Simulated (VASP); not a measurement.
# Al2O3 (R-3) in VASP: notebook

Runs on Al2O3. Level: r2SCAN. Tasks: single point.

All numbers are computed with VASP 6.6.1; they aren't measurements. Logs are shortened: lines on timing, memory, paths and dates and some standing lists are left out, and cuts for length are marked.

### 1 The cell of the first run

Symmetry: R-3, No. 148, trigonal system. The conventional cell has a = 4.798 Å, b = 4.798 Å, c = 13.388 Å, α = 90.00°, β = 90.00°, γ = 120.00°. Al (site symmetry -3) has 6 O at 1.91 Å within 2.5 Å. Within 2.6 Å of Al (site symmetry -3) lie 6 O at 1.92 Å and 2 Al at 2.59 Å. Within 2.4 Å of Al (site symmetry 3) lie 6 O at 1.83 to 2.00 Å. Within 2.4 Å of O (site symmetry 1) lie 4 Al at 1.83 to 2.00 Å.

### 2 Single point, r2SCAN

The input, POSCAR:

```
Al2O3
1.0
    2.3988000139      1.3849478338      4.4627087000
   -2.3988000139      1.3849478338      4.4627087000
    0.0000000000     -2.7698956675      4.4627087000
Al O
4 6
Direct
    0.0000000000      0.0000000000      0.0000000000
    0.5000000000      0.5000000000      0.5000000000
    0.6931981500      0.6931981500      0.6931981500
    0.3068018500      0.3068018500      0.3068018500
    0.3960377100      0.1079725200      0.7203614700
    0.8920274800      0.2796385300      0.6039622900
    0.2796385300      0.6039622900      0.8920274800
    0.7203614700      0.3960377100      0.1079725200
    0.1079725200      0.7203614700      0.3960377100
    0.6039622900      0.8920274800      0.2796385300
```

The input, INCAR.step1:

```
SYSTEM = Al2O3
PREC = Accurate
ENCUT = 660
ISMEAR = 0
SIGMA = 0.1
LREAL = .False.
LASPH = .True.
NELM = 120
NBANDS = 35
GGA = PE
ALGO = Normal
EDIFF = 1E-5
LWAVE = .True.
LCHARG = .False.
GGA_COMPAT = .False.
```

The input, INCAR.step2:

```
SYSTEM = Al2O3
PREC = Accurate
ENCUT = 660
EDIFF = 1E-6
ISMEAR = 0
SIGMA = 0.1
LREAL = .False.
LASPH = .True.
NELM = 120
ALGO = Normal
ISIF = 2
LWAVE = .False.
LCHARG = .True.
METAGGA = R2SCAN
LMIXTAU = .True.
LELF = .True.
LVHAR = .True.
NBANDS = 35
ISTART = 1
GGA_COMPAT = .False.
```

The input, KPOINTS:

```
Automatic mesh
0
Gamma
  6 6 6
  0 0 0
```

Potentials or basis: VASP PAW PBE potentials, release 64 (Al, O).

The run is started by

```
$ cat potpaw_PBE.64/Al/POTCAR potpaw_PBE.64/O/POTCAR > POTCAR
$ cp INCAR.step1 INCAR
$ mpirun -np 1 vasp_std > vasp.out
$ cp INCAR.step2 INCAR
$ mpirun -np 1 vasp_std > vasp.out
```

OUTCAR:

```text
SYSTEM = Al2O3
   PREC = Accurate
   ENCUT = 660
   EDIFF = 1E-6
   ISMEAR = 0
   LREAL = .False.
   LASPH = .True.
   NELM = 120
   ISIF = 2
   METAGGA = R2SCAN
   ISTART = 1

 ion  position               nearest neighbor table
   1  0.000  0.000  0.000-   7 1.91   8 1.91   6 1.91   9 1.91   5 1.91  10 1.91   3 2.79   3 2.79
                             4 2.79   4 2.79   3 2.79   4 2.79
   2  0.500  0.500  0.500-   7 1.92   8 1.92   6 1.92   9 1.92   5 1.92  10 1.92   3 2.59   4 2.59
                             4 3.35   3 3.35   4 3.35   4 3.35   3 3.35   3 3.35
   3  0.693  0.693  0.693-   5 1.83   8 1.83   9 1.83  10 2.00   6 2.00   7 2.00   2 2.59   1 2.79
                             1 2.79   1 2.79   4 2.86   4 2.86   4 2.86   2 3.35   2 3.35   2 3.35
   4  0.307  0.307  0.307-  10 1.83   7 1.83   6 1.83   5 2.00   9 2.00   8 2.00   2 2.59   1 2.79
                             1 2.79   1 2.79   3 2.86   3 2.86   3 2.86   2 3.35   2 3.35   2 3.35
   5  0.396  0.108  0.720-   3 1.83   1 1.91   2 1.92   4 2.00
   6  0.892  0.280  0.604-   4 1.83   1 1.91   2 1.92   3 2.00
   7  0.280  0.604  0.892-   4 1.83   1 1.91   2 1.92   3 2.00
   8  0.720  0.396  0.108-   3 1.83   1 1.91   2 1.92   4 2.00
   9  0.108  0.720  0.396-   3 1.83   1 1.91   2 1.92   4 2.00
  10  0.604  0.892  0.280-   4 1.83   1 1.91   2 1.92   3 2.00

  LATTYP: Found a trigonal (rhomboedric) cell.
 ALAT       =     5.2524366679
 COS(alpha) =     0.5828459811

  Lattice vectors:

 A1 = (   2.3988000139,   1.3849478338,   4.4627087000)
 A2 = (  -2.3988000139,   1.3849478338,   4.4627087000)
 A3 = (   0.0000000000,  -2.7698956675,   4.4627087000)

Analysis of symmetry for initial positions (statically):
=====================================================================
 Subroutine PRICEL returns:
 Original cell was already a primitive cell.

 Routine SETGRP: Setting up the symmetry group for a
 trigonal (rhombohedral) supercell.

 Subroutine GETGRP returns: Found  6 space group operations
 (whereof  6 operations were pure point group operations)
 out of a pool of 12 trial point group operations.

The static configuration has the point symmetry S_6 .

Analysis of symmetry for dynamics (positions and initial velocities):
=====================================================================
 Subroutine PRICEL returns:
 Original cell was already a primitive cell.

 Routine SETGRP: Setting up the symmetry group for a
 trigonal (rhombohedral) supercell.

 Subroutine GETGRP returns: Found  6 space group operations
 (whereof  6 operations were pure point group operations)
 out of a pool of 12 trial point group operations.

The dynamic configuration has the point symmetry S_6 .

 Subroutine INISYM returns: Found  6 space group operations
 (whereof  6 operations are pure point group operations),
 and found     1 'primitive' translations

----------------------------------------------------------------------------------------

                                     Primitive cell

  volume of cell :      88.9564

  direct lattice vectors                    reciprocal lattice vectors
     2.398800014  1.384947834  4.462708700     0.208437551  0.120341476  0.074693052
    -2.398800014  1.384947834  4.462708700    -0.208437551  0.120341476  0.074693052
     0.000000000 -2.769895668  4.462708700     0.000000000 -0.240682952  0.074693052

  length of vectors
     5.252436668  5.252436668  5.252436668     0.252006618  0.252006618  0.252006618

  position of ions in fractional coordinates (direct lattice)
     0.000000000  0.000000000  0.000000000
     0.500000000  0.500000000  0.500000000
     0.693198150  0.693198150  0.693198150
     0.306801850  0.306801850  0.306801850
     0.396037710  0.107972520  0.720361470
     0.892027480  0.279638530  0.603962290
     0.279638530  0.603962290  0.892027480
     0.720361470  0.396037710  0.107972520
     0.107972520  0.720361470  0.396037710
     0.603962290  0.892027480  0.279638530

  ion indices of the primitive-cell ions
   primitive index   ion index
                 1           1
                 2           2
                 3           3
                 4           4
                 5           5
                 6           6
                 7           7
                 8           8
                 9           9
                10          10

----------------------------------------------------------------------------------------

 KPOINTS: Automatic mesh

Automatic generation of k-mesh.
 Grid dimensions read from file:
 generate k-points for:    6    6    6

 Generating k-lattice:

  Cartesian coordinates                     Fractional coordinates (reciprocal lattice)
     0.034739592  0.020056913  0.012448842     0.166666667  0.000000000  0.000000000
    -0.034739592  0.020056913  0.012448842     0.000000000  0.166666667  0.000000000
     0.000000000 -0.040113825  0.012448842     0.000000000  0.000000000  0.166666667

  Length of vectors
     0.042001103  0.042001103  0.042001103

  Shift w.r.t. Gamma in fractional coordinates (k-lattice)
     0.000000000  0.000000000  0.000000000

 Subroutine IBZKPT returns following result:
 ===========================================

 Found     40 irreducible k-points:

 Following reciprocal coordinates:
            Coordinates               Weight
  0.000000  0.000000  0.000000      1.000000
  0.166667  0.000000 -0.000000      6.000000
  0.333333  0.000000 -0.000000      6.000000
  0.500000  0.000000  0.000000      3.000000
  0.166667  0.166667 -0.000000      6.000000
  0.333333  0.166667  0.000000      6.000000
[... 16 lines left out ...]
  0.333333  0.333333  0.166667      6.000000
  0.500000  0.333333  0.166667      6.000000
 [... further k-points ...]
   k-points           NKPTS =     40   k-points in BZ     NKDIM =     40   number of bands    NBANDS=     35
   number of dos      NEDOS =    301   number of ions     NIONS =     10
   total plane-waves  NPLWV = 110592
   dimension x,y,z NGX =    48 NGY =   48 NGZ =   48
   dimension x,y,z NGXF=    96 NGYF=   96 NGZF=   96
   ions per type =               4   6
   NGX,Y,Z   is equivalent  to a cutoff of  15.19, 15.19, 15.19 a.u.
   NGXF,Y,Z  is equivalent  to a cutoff of  30.39, 30.39, 30.39 a.u.
 SYSTEM =  Al2O3
   PREC   = accura    normal or accurate (medium, high low for compatibility)
   ISTART =      1    job   : 0-new  1-cont  2-samecut
   ICHARG =      0    charge: 1-file 2-atom 10-const
   ISPIN  =      1    spin polarized calculation?
   LNONCOLLINEAR =      F non collinear calculations
   LSORBIT =      F    spin-orbit coupling
   LASPH  =      T    aspherical Exc in radial PAW
   ENCUT  =  660.0 eV  48.51 Ry    6.96 a.u.  11.00 11.00 11.00*2*pi/ulx,y,z
   NELM   =    120;   NELMIN=  2; NELMDL=  0     # of ELM steps
   EDIFF  = 0.1E-05   stopping-criterion for ELM
   LREAL  =      F    real-space projection
   EDIFFG = 0.1E-04   stopping-criterion for IOM
   NSW    =      0    number of steps for IOM
   IBRION =     -1    ionic relax: 0-MD 1-quasi-New 2-CG
   NFREE  =      0    steps in history (QN), initial steepest desc. (CG)
   ISIF   =      2    stress and relaxation
   ISYM   =      2    0-nonsym 1-usesym 2-fastsym
   POTIM  = 0.5000    time-step for ionic-motion
   TEBEG  =    0.0;   TEEND  =   0.0 temperature during run
   PSTRESS=    0.0 pullay stress
   NELECT =      48.0000    total number of electrons
   NUPDOWN=      -1.0000    fix difference up-down
   EMIN   =  10.00;   EMAX   =-10.00  energy-range for DOS
   EFERMI =   0.00;   METHOD = LEGACY
   ISMEAR =     0;   SIGMA  =   0.10  broadening in eV -4-tet -1-fermi 0-gaus
   EFERMI_NEDOS =   21; number of points for ismear=-14 and -15
   IALGO  =     38    algorithm
   IMIX   =      4    mixing-type and parameters
     AMIX     =   0.40;   BMIX     =  1.00
     AMIX_MAG =   1.60;   BMIX_MAG =  1.00
  volume/ion in A,a.u.               =       8.90        60.03
  Fermi-wavevector in a.u.,A,eV,Ry     =   1.332793  2.518614 24.168548  1.776338
  Thomas-Fermi vector in A             =   2.461701
   LORBIT       =      0    0 simple, 1 ext, 2 COOP (PROOUT), +10 PAW based schemes
   METAGGA = R2SCAN    functional components
   LHFCALC =     F    Hartree Fock is set to
   AEXX    =    0.0000 exact exchange contribution
   IVDW    =     0    specifies the selected vdW correction
   LEPSILON=     F    determine dielectric tensor
   LRPA    =     F    only Hartree local field effects (RPA)
 non-spin polarized calculation
 Gauss-broadening in eV      SIGMA  =   0.10
  energy-cutoff  :      660.00
  volume of cell :       88.96
 maximum number of plane-waves:      3444
 NGX is ok and might be reduce to    48
   NGX = 21   NGY = 21   NGZ = 21

 number of electron      48.0000002 magnetization

 Free energy of the ion-electron system (eV)
  ---------------------------------------------------
  ext. energy  EPLUGINS =         0.00000000
  ---------------------------------------------------
  free energy    TOTEN  =       -95.50661915 eV

  energy without entropy =      -95.50661915  energy(sigma->0) =      -95.50661915

 E-fermi :   5.5194     XC(G=0): -11.8792

 val. band max:        5.0172698236   @ k =   0.1667   0.1667   0.1667
 cond. band min:      11.9734065288   @ k =   0.0000   0.0000   0.0000
 fundamental gap:      6.9561367052
 Fermi energy:         5.5193994471

 k-point     1 :       0.0000    0.0000    0.0000
  band No.  band energies     occupation
      1     -15.1573      2.00000
      2     -12.8052      2.00000
      3     -12.4747      2.00000
      4     -12.4747      2.00000
      5     -12.4644      2.00000
      6     -12.4644      2.00000
[... 27 lines left out ...]
     34      19.4730      0.00000
     35      20.2139      0.00000

 k-point     2 :       0.1667    0.0000   -0.0000
  band No.  band energies     occupation
      1     -15.0209      2.00000
      2     -12.8807      2.00000
      3     -12.6771      2.00000
      4     -12.6386      2.00000
      5     -12.3787      2.00000
      6     -12.3357      2.00000
[... 27 lines left out ...]
     34      19.5898      0.00000
     35      19.9047      0.00000

 k-point     3 :       0.3333    0.0000   -0.0000
  band No.  band energies     occupation
      1     -14.6386      2.00000
      2     -13.3670      2.00000
      3     -12.7784      2.00000
      4     -12.6562      2.00000
      5     -12.3743      2.00000
      6     -12.2987      2.00000
[... 27 lines left out ...]
     34      19.3027      0.00000
     35      19.8579      0.00000

 k-point     4 :       0.5000    0.0000    0.0000
  band No.  band energies     occupation
      1     -14.2161      2.00000
      2     -13.8488      2.00000
      3     -12.8305      2.00000
      4     -12.6264      2.00000
      5     -12.3537      2.00000
      6     -12.3281      2.00000
[... 27 lines left out ...]
     34      18.8123      0.00000
     35      19.5066      0.00000

 k-point     5 :       0.1667    0.1667   -0.0000
  band No.  band energies     occupation
      1     -14.9943      2.00000
      2     -12.8874      2.00000
      3     -12.6967      2.00000
      4     -12.6528      2.00000
      5     -12.4044      2.00000
      6     -12.3195      2.00000
[... 638 lines left out ...]
 k-point    22 :      -0.1667    0.1667    0.1667
  band No.  band energies     occupation
      1     -14.6602      2.00000
      2     -13.2633      2.00000
      3     -12.8375      2.00000
      4     -12.6572      2.00000
      5     -12.3952      2.00000
      6     -12.3049      2.00000
[... 27 lines left out ...]
     34      19.3454      0.00000
     35      19.6001      0.00000

 k-point    23 :       0.3333    0.3333    0.1667
  band No.  band energies     occupation
      1     -14.8311      2.00000
      2     -13.1205      2.00000
      3     -12.7347      2.00000
      4     -12.6857      2.00000
      5     -12.4018      2.00000
      6     -12.2910      2.00000
[... 27 lines left out ...]
     34      19.4612      0.00000
     35      19.8288      0.00000

 k-point    24 :       0.5000    0.3333    0.1667
  band No.  band energies     occupation
      1     -14.5293      2.00000
      2     -13.2926      2.00000
      3     -12.9694      2.00000
      4     -12.7974      2.00000
      5     -12.3721      2.00000
      6     -12.2347      2.00000
[... 27 lines left out ...]
     34      19.3008      0.00000
     35      19.9260      0.00000

 [... further k-points ...]
[... 5 lines left out ...]
  --------------------------------------------------------------------------------------
  -------------------------------------------------------------------------------------
  Total        0.0034809      0.0034809     -0.0354227      0.0000000     -0.0000000     -0.0000000
  in kB        0.0626947      0.0626947     -0.6379911      0.0000001     -0.0000000     -0.0000000
  external PRESSURE =      -0.1708672 kB  Pullay stress =       0.0000000 kB

 VOLUME and BASIS-vectors are now :
 -----------------------------------------------------------------------------
  energy-cutoff  :      660.00
  volume of cell :       88.96
      direct lattice vectors                 reciprocal lattice vectors
     2.398800014  1.384947834  4.462708700     0.208437551  0.120341476  0.074693052
    -2.398800014  1.384947834  4.462708700    -0.208437551  0.120341476  0.074693052
     0.000000000 -2.769895668  4.462708700     0.000000000 -0.240682952  0.074693052

 POSITION                                       TOTAL-FORCE (eV/Angst)
 -----------------------------------------------------------------------------------
      0.00000      0.00000      0.00000        -0.000000      0.000000     -0.000000
      0.00000      0.00000      6.69406         0.000000      0.000000     -0.000000
      0.00000      0.00000      9.28062         0.000000      0.000000      0.006527
      0.00000      0.00000      4.10750         0.000000     -0.000000     -0.006527
      0.69101     -1.29730      5.46401         0.007068     -0.005400      0.013177
      1.46900     -0.05022      7.92411         0.008211      0.003421     -0.013177
     -0.77799     -1.24708      7.92411        -0.001143     -0.008822     -0.013177
      0.77799      1.24708      5.46401         0.001143      0.008822      0.013177
     -1.46900      0.05022      5.46401        -0.008211     -0.003421      0.013177
     -0.69101      1.29730      7.92411        -0.007068      0.005400     -0.013177
 -----------------------------------------------------------------------------------
    total drift:                               -0.000000      0.000000     -0.000000

  FREE ENERGIE OF THE ION-ELECTRON SYSTEM (eV)
  ---------------------------------------------------
  free  energy   TOTEN  =       -95.5066191481 eV

  energy  without entropy=      -95.5066191481  energy(sigma->0) =      -95.50661915
```

Run time: 30 min. Hardware: 1 thread of AMD EPYC 9755, shared host; peak memory 0.39 GiB.

What came out:

| Property | Result |
| --- | --- |
| Free energy | -95.5066 eV |
| Pressure | 0.0 GPa |
| Largest force | 0.016 eV/Å |
| Band gap on the k mesh | 6.96 eV (least direct gap 6.97 eV) |

Forces on the atoms (eV/Å):
```
Al   0.000  0.000  0.000
Al   0.000  0.000  0.000
Al   0.000  0.000  0.007
Al   0.000  0.000 -0.007
O    0.007 -0.005  0.013
O    0.008  0.003 -0.013
O   -0.001 -0.009 -0.013
O    0.001  0.009  0.013
O   -0.008 -0.003  0.013
O   -0.007  0.005 -0.013
```

Levels at points of the mesh, in eV from the valence-band top:
| k point | band 20 | band 21 | band 22 | band 23 | band 24 | band 25 | band 26 | band 27 | band 28 | band 29 |
| --- | --- | --- | --- | --- | --- | --- | --- | --- | --- | --- |
| (0.00, 0.00, 0.00) | -0.80 | -0.80 | -0.04 | -0.02 | -0.02 | 6.96 | 9.99 | 12.00 | 12.67 | 12.80 |
| (0.50, 0.00, 0.00) | -1.01 | -1.00 | -0.90 | -0.23 | -0.23 | 10.05 | 10.18 | 10.53 | 10.78 | 12.67 |
| (0.50, 0.50, 0.00) | -1.18 | -0.89 | -0.77 | -0.44 | -0.40 | 10.25 | 10.31 | 11.04 | 11.37 | 11.70 |
| (0.50, 0.50, 0.50) | -1.42 | -0.84 | -0.84 | -0.06 | -0.06 | 9.25 | 9.27 | 11.72 | 12.44 | 13.56 |

Caveat: the PAW data sets were made with another functional, which shifts forces and pressure a little.

(Continued in part 2 of 2.)
